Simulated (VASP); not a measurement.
# Na3HSe (Pm-3m) in VASP: notebook

The runs below take Na3HSe through single point, with LDA.

All numbers are computed with VASP 6.6.1; they aren't measurements. Logs are shortened: lines on timing, memory, paths and dates and some standing lists are left out, and cuts for length are marked.

## 1. The cell of the first run

Symmetry: Pm-3m, No. 221, cubic system. The conventional cell has a = 4.740 Å, b = 4.740 Å, c = 4.740 Å, α = 90.00°, β = 90.00°, γ = 90.00°. Se (site symmetry m-3m) has 12 Na at 3.35 Å and 8 H at 4.10 Å within 4.4 Å. Within 3.1 Å of H (site symmetry m-3m) lie 6 Na at 2.37 Å. Within 3.1 Å of Na (site symmetry 4/mmm) lie 2 H at 2.37 Å.

## 2. Single point, LDA

The input, INCAR:

```
PREC = Accurate
ENCUT = 500
EDIFF = 1E-6
ISMEAR = 0
SIGMA = 0.05
LREAL = F
LASPH = T
NELM = 120
ALGO = Normal
ISIF = 2
LWAVE = F
LCHARG = T
GGA = CA
LELF = T
LVHAR = T
NBANDS = 22
GGA_COMPAT = F
```

The input, KPOINTS:

```
Automatic mesh
0
Gamma
  4 4 4
```

The input, POSCAR:

```
Na3HSe
1.0
    4.7400000000      0.0000000000      0.0000000000
    0.0000000000      4.7400000000      0.0000000000
    0.0000000000      0.0000000000      4.7400000000
Se H Na
1 1 3
Direct
    0.0000000000      0.0000000000      0.0000000000
    0.5000000000      0.5000000000      0.5000000000
    0.5000000000      0.5000000000      0.0000000000
    0.5000000000      0.0000000000      0.5000000000
    0.0000000000      0.5000000000      0.5000000000
```

Potentials or basis: VASP PAW LDA potentials, release 64 (Se, H, Na_pv).

Launch:

```bash
> cat potpaw_LDA.64/Se/POTCAR potpaw_LDA.64/H/POTCAR potpaw_LDA.64/Na_pv/POTCAR > POTCAR
> mpirun -np 1 vasp_std > vasp.out
```

OUTCAR:

```text
PREC = Accurate
   ENCUT = 500
   EDIFF = 1E-6
   ISMEAR = 0
   LREAL = F
   LASPH = T
   NELM = 120
   ISIF = 2
   GGA = CA

 ion  position               nearest neighbor table
   1  0.000  0.000  0.000-
   2  0.500  0.500  0.500-
   3  0.500  0.500  0.000-
   4  0.500  0.000  0.500-
   5  0.000  0.500  0.500-

  LATTYP: Found a simple cubic cell.
 ALAT       =     4.7400000000

  Lattice vectors:

 A1 = (   4.7400000000,   0.0000000000,   0.0000000000)
 A2 = (   0.0000000000,   4.7400000000,   0.0000000000)
 A3 = (   0.0000000000,   0.0000000000,   4.7400000000)

Analysis of symmetry for initial positions (statically):
=====================================================================
 Subroutine PRICEL returns:
 Original cell was already a primitive cell.

 Routine SETGRP: Setting up the symmetry group for a
 simple cubic supercell.

 Subroutine GETGRP returns: Found 48 space group operations
 (whereof 48 operations were pure point group operations)
 out of a pool of 48 trial point group operations.

The static configuration has the point symmetry O_h .

Analysis of symmetry for dynamics (positions and initial velocities):
=====================================================================
 Subroutine PRICEL returns:
 Original cell was already a primitive cell.

 Routine SETGRP: Setting up the symmetry group for a
 simple cubic supercell.

 Subroutine GETGRP returns: Found 48 space group operations
 (whereof 48 operations were pure point group operations)
 out of a pool of 48 trial point group operations.

The dynamic configuration has the point symmetry O_h .

 Subroutine INISYM returns: Found 48 space group operations
 (whereof 48 operations are pure point group operations),
 and found     1 'primitive' translations

----------------------------------------------------------------------------------------

                                     Primitive cell

  volume of cell :     106.4964

  direct lattice vectors                    reciprocal lattice vectors
     4.740000000  0.000000000  0.000000000     0.210970464  0.000000000  0.000000000
     0.000000000  4.740000000  0.000000000     0.000000000  0.210970464  0.000000000
     0.000000000  0.000000000  4.740000000     0.000000000  0.000000000  0.210970464

  length of vectors
     4.740000000  4.740000000  4.740000000     0.210970464  0.210970464  0.210970464

  position of ions in fractional coordinates (direct lattice)
     0.000000000  0.000000000  0.000000000
     0.500000000  0.500000000  0.500000000
     0.500000000  0.500000000  0.000000000
     0.500000000  0.000000000  0.500000000
     0.000000000  0.500000000  0.500000000

  ion indices of the primitive-cell ions
   primitive index   ion index
                 1           1
                 2           2
                 3           3
                 4           4
                 5           5

----------------------------------------------------------------------------------------

 KPOINTS: Automatic mesh

Automatic generation of k-mesh.
 Grid dimensions read from file:
 generate k-points for:    4    4    4

 Generating k-lattice:

  Cartesian coordinates                     Fractional coordinates (reciprocal lattice)
     0.052742616  0.000000000  0.000000000     0.250000000  0.000000000  0.000000000
     0.000000000  0.052742616  0.000000000     0.000000000  0.250000000  0.000000000
     0.000000000  0.000000000  0.052742616     0.000000000  0.000000000  0.250000000

  Length of vectors
     0.052742616  0.052742616  0.052742616

  Shift w.r.t. Gamma in fractional coordinates (k-lattice)
     0.000000000  0.000000000  0.000000000

 Subroutine IBZKPT returns following result:
 ===========================================

 Found     10 irreducible k-points:

 Following reciprocal coordinates:
            Coordinates               Weight
  0.000000  0.000000  0.000000      1.000000
  0.250000  0.000000  0.000000      6.000000
  0.500000  0.000000  0.000000      3.000000
  0.250000  0.250000  0.000000     12.000000
  0.500000  0.250000  0.000000     12.000000
  0.500000  0.500000  0.000000      3.000000
  0.250000  0.250000  0.250000      8.000000
  0.500000  0.250000  0.250000     12.000000
  0.500000  0.500000  0.250000      6.000000
  0.500000  0.500000  0.500000      1.000000
   k-points           NKPTS =     10   k-points in BZ     NKDIM =     10   number of bands    NBANDS=     22
   number of dos      NEDOS =    301   number of ions     NIONS =      5
   total plane-waves  NPLWV =  46656
   dimension x,y,z NGX =    36 NGY =   36 NGZ =   36
   dimension x,y,z NGXF=    72 NGYF=   72 NGZF=   72
   ions per type =               1   1   3
   NGX,Y,Z   is equivalent  to a cutoff of  12.63, 12.63, 12.63 a.u.
   NGXF,Y,Z  is equivalent  to a cutoff of  25.25, 25.25, 25.25 a.u.
 SYSTEM =  unknown system
   PREC   = accura    normal or accurate (medium, high low for compatibility)
   ISTART =      0    job   : 0-new  1-cont  2-samecut
   ICHARG =      2    charge: 1-file 2-atom 10-const
   ISPIN  =      1    spin polarized calculation?
   LNONCOLLINEAR =      F non collinear calculations
   LSORBIT =      F    spin-orbit coupling
   LASPH  =      T    aspherical Exc in radial PAW
   ENCUT  =  500.0 eV  36.75 Ry    6.06 a.u.   8.64  8.64  8.64*2*pi/ulx,y,z
   NELM   =    120;   NELMIN=  2; NELMDL= -5     # of ELM steps
   EDIFF  = 0.1E-05   stopping-criterion for ELM
   LREAL  =      F    real-space projection
   EDIFFG = 0.1E-04   stopping-criterion for IOM
   NSW    =      0    number of steps for IOM
   IBRION =     -1    ionic relax: 0-MD 1-quasi-New 2-CG
   NFREE  =      0    steps in history (QN), initial steepest desc. (CG)
   ISIF   =      2    stress and relaxation
   ISYM   =      2    0-nonsym 1-usesym 2-fastsym
   POTIM  = 0.5000    time-step for ionic-motion
   TEBEG  =    0.0;   TEEND  =   0.0 temperature during run
   PSTRESS=    0.0 pullay stress
   NELECT =      28.0000    total number of electrons
   NUPDOWN=      -1.0000    fix difference up-down
   EMIN   =  10.00;   EMAX   =-10.00  energy-range for DOS
   EFERMI =   0.00;   METHOD = LEGACY
   ISMEAR =     0;   SIGMA  =   0.05  broadening in eV -4-tet -1-fermi 0-gaus
   EFERMI_NEDOS =   21; number of points for ismear=-14 and -15
   IALGO  =     38    algorithm
   IMIX   =      4    mixing-type and parameters
     AMIX     =   0.40;   BMIX     =  1.00
     AMIX_MAG =   1.60;   BMIX_MAG =  1.00
  volume/ion in A,a.u.               =      21.30       143.73
  Fermi-wavevector in a.u.,A,eV,Ry     =   1.048775  1.981898 14.965455  1.099930
  Thomas-Fermi vector in A             =   2.183711
   LORBIT       =      0    0 simple, 1 ext, 2 COOP (PROOUT), +10 PAW based schemes
   GGA     = CA    functional components
   LHFCALC =     F    Hartree Fock is set to
   AEXX    =    0.0000 exact exchange contribution
   IVDW    =     0    specifies the selected vdW correction
   LEPSILON=     F    determine dielectric tensor
   LRPA    =     F    only Hartree local field effects (RPA)
 non-spin polarized calculation
 Gauss-broadening in eV      SIGMA  =   0.05
  energy-cutoff  :      500.00
  volume of cell :      106.50
 maximum number of plane-waves:      2730
 NGX is ok and might be reduce to    36
   NGX = 17   NGY = 17   NGZ = 17

 number of electron      28.0000006 magnetization

 Free energy of the ion-electron system (eV)
  ---------------------------------------------------
  ext. energy  EPLUGINS =         0.00000000
  ---------------------------------------------------
  free energy    TOTEN  =       -15.27965513 eV

  energy without entropy =      -15.27965513  energy(sigma->0) =      -15.27965513

 E-fermi :   0.2151     XC(G=0):  -8.2463

 val. band max:       -0.0276207389   @ k =   0.5000   0.5000   0.0000
 cond. band min:       2.1563174626   @ k =   0.5000   0.0000   0.0000
 fundamental gap:      2.1839382015
 Fermi energy:         0.2150566509

 k-point     1 :       0.0000    0.0000    0.0000
  band No.  band energies     occupation
      1     -23.2454      2.00000
      2     -23.2454      2.00000
      3     -23.2454      2.00000
      4     -23.1996      2.00000
      5     -23.1996      2.00000
      6     -23.1996      2.00000
[... 14 lines left out ...]
     21       8.7753      0.00000
     22       8.7753      0.00000

 k-point     2 :       0.2500    0.0000    0.0000
  band No.  band energies     occupation
      1     -23.2395      2.00000
      2     -23.2395      2.00000
      3     -23.2363      2.00000
      4     -23.2017      2.00000
      5     -23.2017      2.00000
      6     -23.2002      2.00000
[... 14 lines left out ...]
     21       8.8222      0.00000
     22       8.8222      0.00000

 k-point     3 :       0.5000    0.0000    0.0000
  band No.  band energies     occupation
      1     -23.2316      2.00000
      2     -23.2316      2.00000
      3     -23.2144      2.00000
      4     -23.2103      2.00000
      5     -23.2059      2.00000
      6     -23.2059      2.00000
[... 14 lines left out ...]
     21       9.0851      0.00000
     22       9.0851      0.00000
[... 126 lines left out ...]
 k-point     9 :       0.5000    0.5000    0.2500
  band No.  band energies     occupation
      1     -23.2645      2.00000
      2     -23.2381      2.00000
      3     -23.2285      2.00000
      4     -23.2285      2.00000
      5     -23.1880      2.00000
      6     -23.1850      2.00000
[... 14 lines left out ...]
     21       8.5651      0.00000
     22      10.8956      0.00000

 k-point    10 :       0.5000    0.5000    0.5000
  band No.  band energies     occupation
      1     -23.2777      2.00000
      2     -23.2378      2.00000
      3     -23.2378      2.00000
      4     -23.2378      2.00000
      5     -23.1762      2.00000
      6     -23.1762      2.00000
[... 14 lines left out ...]
     21       9.9639      0.00000
     22      10.2961      0.00000

------------------------ aborting loop because EDIFF is reached ----------------------------------------

  FORCE on cell =-STRESS in cart. coord.  units (eV):
  Direction    XX          YY          ZZ          XY          YZ          ZX
  --------------------------------------------------------------------------------------
  -------------------------------------------------------------------------------------
  Total       -3.0114160     -3.0114160     -3.0114160      0.0000000      0.0000000     -0.0000000
  in kB      -45.3050186    -45.3050186    -45.3050186      0.0000000      0.0000000     -0.0000000
  external PRESSURE =     -45.3050186 kB  Pullay stress =       0.0000000 kB

 VOLUME and BASIS-vectors are now :
 -----------------------------------------------------------------------------
  energy-cutoff  :      500.00
  volume of cell :      106.50
      direct lattice vectors                 reciprocal lattice vectors
     4.740000000  0.000000000  0.000000000     0.210970464  0.000000000  0.000000000
     0.000000000  4.740000000  0.000000000     0.000000000  0.210970464  0.000000000
     0.000000000  0.000000000  4.740000000     0.000000000  0.000000000  0.210970464

 POSITION                                       TOTAL-FORCE (eV/Angst)
 -----------------------------------------------------------------------------------
      0.00000      0.00000      0.00000         0.000000      0.000000      0.000000
      2.37000      2.37000      2.37000         0.000000      0.000000      0.000000
      2.37000      2.37000      0.00000         0.000000      0.000000      0.000000
      2.37000      0.00000      2.37000         0.000000      0.000000      0.000000
      0.00000      2.37000      2.37000         0.000000      0.000000      0.000000
 -----------------------------------------------------------------------------------
    total drift:                                0.000000      0.000000      0.000000

  FREE ENERGIE OF THE ION-ELECTRON SYSTEM (eV)
  ---------------------------------------------------
  free  energy   TOTEN  =       -15.2796551324 eV

  energy  without entropy=      -15.2796551324  energy(sigma->0) =      -15.27965513
```

Run time: 14 s. Hardware: 1 thread of Intel Xeon 8481C, shared host; peak memory 0.18 GiB.

Results:

* Free energy: -15.2797 eV
* Pressure: -4.5 GPa
* Band gap on the k mesh: 2.18 eV (least direct gap 2.32 eV)

Levels at points of the mesh, in eV from the valence-band top:
```csv
k point,band 10,band 11,band 12,band 13,band 14,band 15,band 16,band 17,band 18,band 19
"(0.00, 0.00, 0.00)",-10.57,-2.71,-0.30,-0.30,-0.30,3.63,4.74,4.74,6.42,6.42
"(0.50, 0.00, 0.00)",-10.47,-3.03,-0.46,-0.13,-0.13,2.18,5.26,5.26,5.49,7.25
"(0.50, 0.50, 0.00)",-10.39,-2.17,-1.45,-1.45,0.00,4.41,5.18,5.18,5.44,6.58
"(0.50, 0.50, 0.50)",-10.34,-1.82,-1.05,-1.05,-1.05,3.08,3.08,3.08,7.97,7.97
```

Caveat: the cell stands under tension. A k mesh can miss the band edges.

## 3. Single point, LDA

This run uses another cell than the first one, of 20.50 Å³/atom.

The input, INCAR:

```
PREC = Accurate ; ENCUT = 500
EDIFF = 1E-6 ; ISMEAR = 0
SIGMA = 0.05 ; LREAL = False
LASPH = True ; NELM = 120
ALGO = Normal ; ISIF = 2
LWAVE = False ; LCHARG = True
LELF = True ; LVHAR = True
NBANDS = 22 ; GGA_COMPAT = False
```

KPOINTS is that of step 2.

Changes to POSCAR since step 2:

```diff
@@ -2,5 +2,5 @@
 1.0
-    4.7400000000      0.0000000000      0.0000000000
-    0.0000000000      4.7400000000      0.0000000000
-    0.0000000000      0.0000000000      4.7400000000
+    4.6800736912      0.0000000000      0.0000000000
+    0.0000000000      4.6800736912      0.0000000000
+    0.0000000000      0.0000000000      4.6800736912
 Se H Na
```

Potentials or basis: VASP PAW LDA potentials, release 64 (Se, H, Na_pv).

Launch:

```bash
> cat potpaw_LDA.64/Se/POTCAR potpaw_LDA.64/H/POTCAR potpaw_LDA.64/Na_pv/POTCAR > POTCAR
> mpirun -np 1 vasp_std > vasp.out
```

Wall time 11 s (1 thread of Intel Xeon 8481C, shared host); peak memory 0.18 GiB.

It converged, with:

* Free energy: -15.3852 eV
* Pressure: -4.0 GPa
* Band gap on the k mesh: 2.29 eV (least direct gap 2.43 eV)

Levels at points of the mesh, in eV from the valence-band top:
| k point | band 12 | band 13 | band 14 | band 15 | band 16 | band 17 |
| --- | --- | --- | --- | --- | --- | --- |
| (0.00, 0.00, 0.00) | -0.31 | -0.31 | -0.31 | 3.80 | 4.80 | 4.80 |
| (0.50, 0.00, 0.00) | -0.47 | -0.14 | -0.14 | 2.29 | 5.36 | 5.36 |
| (0.50, 0.50, 0.00) | -1.51 | -1.51 | 0.00 | 4.52 | 5.38 | 5.38 |
| (0.50, 0.50, 0.50) | -1.10 | -1.10 | -1.10 | 3.15 | 3.15 | 3.15 |

Caveat: the cell stands under tension. A k mesh can miss the band edges.
